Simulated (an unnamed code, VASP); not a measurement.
**C: VASP beside the unnamed code**

The input INCAR:

```
PREC     = Accurate       # precision mode
ENCUT    = 520            # plane-wave cutoff, eV
EDIFF    = 1E-7           # SCF threshold, eV
ISMEAR   = 0              # smearing method
SIGMA    = 0.03           # smearing width, eV
LREAL    = False          # projectors in reciprocal space
LASPH    = True           # aspherical terms in the spheres
NELM     = 80             # most SCF steps
ALGO     = Normal         # electronic algorithm
ISIF     = 2              # what is computed and relaxed
LWAVE    = False          # write WAVECAR
LCHARG   = True           # write CHGCAR
GGA      = PE             # functional
IVDW     = 12             # dispersion correction
LELF     = True           # ELF
LVHAR    = True         
NBANDS   = 11             # bands
```

Contents of KPOINTS:

```
Automatic mesh
0
Gamma
  18 18 18
```

The input POSCAR:

```
C
1.0
    0.0000000000      2.1080185819      3.2072176253
    1.1636068935      0.0000000000      3.2072176253
    1.1636068935      2.1080185819      0.0000000000
C
2
Direct
    0.1666966007      0.8333033993      0.1666966007
    0.8333033993      0.1666966007      0.8333033993
```

Input for the unnamed code:

```yaml
crystal:
  lattice:
    - [0.0, 2.1080185819, 3.2072176253]
    - [1.1636068935, 0.0, 3.2072176253]
    - [1.1636068935, 2.1080185819, 0.0]
  atoms:
    - { symbol: C, position: [0.1666966007, 0.8333033993, 0.1666966007] }
    - { symbol: C, position: [0.8333033993, 0.1666966007, 0.8333033993] }
basis:
  ecutwfc: 520.0
kpoints:
  mp_grid: { grid: [18, 18, 18] }
hamiltonian:
  xc: pbe
  pseudopotentials: { kind: paw, paw: { folder: soft_1 } }
  dispersion: d3bj
scf:
  occupations: { method: gaussian, width: 0.03 }
output:
  forces: true
  stress: true
  eigenvalues: true
```

Change from the starting cell: volume 7.867 Å^3 an atom, stretch along b over the lengths across it, relative to the relaxed cell 1.0465.

Alike in both runs: task single point; functional PBE; dispersion D3(BJ); k mesh 18 × 18 × 18; occupations gaussian, width 0.03 eV; no spin polarisation.

|  | VASP | unnamed code |
| --- | --- | --- |
| version | VASP 6.6.1 | unnamed code |
| potentials or method | VASP PAW PBE potentials, release 64 (C) | scalar-relativistic, plane waves, PAW |
| plane-wave cutoff (eV) | 520 | 520 |
| valence electrons in the cell | 8 | 8 |

|  | VASP | unnamed code | unnamed code less VASP |
| --- | --- | --- | --- |
| gap on the k mesh at the Fermi level (eV) | 0.07 | 0.07 | 0.000 |
| least direct gap on the mesh (eV) | 0.08 | 0.08 | -0.001 |
| rms of the force components (eV/Å) | 0.513 | 0.510 | -0.0032 |

Atom by atom the forces differ by 0.003 eV/Å (rms over components).

How long it took:

- unnamed code: 3.9 s of wall time on 1 thread of an AMD EPYC 9R45 (Zen 5), started by `dft run input.yaml --threads 1 --pin off --max-ram 2048MiB --backend cpu --events-out ev --progress --plain --runs-dir out`.

Each time is that of a single run on a host shared with other jobs, which can slow it. A run may also have computed things that aren't shown. The unnamed code was a development build. These times show the scale of the cost.
